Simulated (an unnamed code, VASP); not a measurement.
# One calculation of BN, two programs

```
B N
1.0
     2.57967    0.00000    0.00000
    -1.28984    2.15498    0.00000
     0.00000    0.00000    6.49527
B N
2 2
Direct
  0.33993 0.67986 0.25000
  0.66007 0.32014 0.75000
  0.32453 0.64906 0.75000
  0.67547 0.35094 0.25000
```

Change from the starting cell: normal strain along x +0.0367, normal strain along z +0.0000.

Alike in both runs: functional LDA; k mesh 12 × 12 × 4; occupations gaussian, width 0.05 eV; no spin polarisation.

The unnamed code relaxed the structure, and its values are those at the end. VASP's run is a single point on that final structure, the one shown.

|  | VASP | unnamed code |
| --- | --- | --- |
| version | VASP 6.6.1 | unnamed code |
| potentials or method | VASP PAW LDA potentials, release 64 (B, N), cutoff 520 eV | scalar-relativistic, plane waves, PAW |
| valence electrons in the cell | 16 | 16 |

```csv
,VASP,unnamed code,unnamed code less VASP
gap on the k mesh at the Fermi level (eV),3.86,3.87,+0.011
least direct gap on the mesh (eV),4.20,4.21,+0.011
pressure (GPa),-12.0,-12.6,-0.56
rms of the force components (eV/Å),0.006,0.003,-0.0027
```

LDA's correlation is that of Perdew and Zunger in VASP and of Perdew and Wang (1992) in the unnamed code. The unnamed code's warnings: stress scf threshold loose.

How long it took:

|  | unnamed code | VASP |
| --- | --- | --- |
| wall time | 7.5 s | not given |
| run on | 1 thread | 1 core |
| processor | Intel Xeon 6975P-C (Granite Rapids) | Intel Xeon Platinum 8559C (Emerald Rapids) |
| launch command | `dft run input.yaml --threads 1 --pin off --max-ram 2048MiB --backend cpu --events-out ev --progress --plain --runs-dir out` | `mpirun -np 1 vasp_std > vasp.out` |

Each time is that of a single run on a shared host, so it is rough. The unnamed code's time covers its whole relaxation, of 4 steps. The unnamed code was a development build. These times show the scale of the cost.
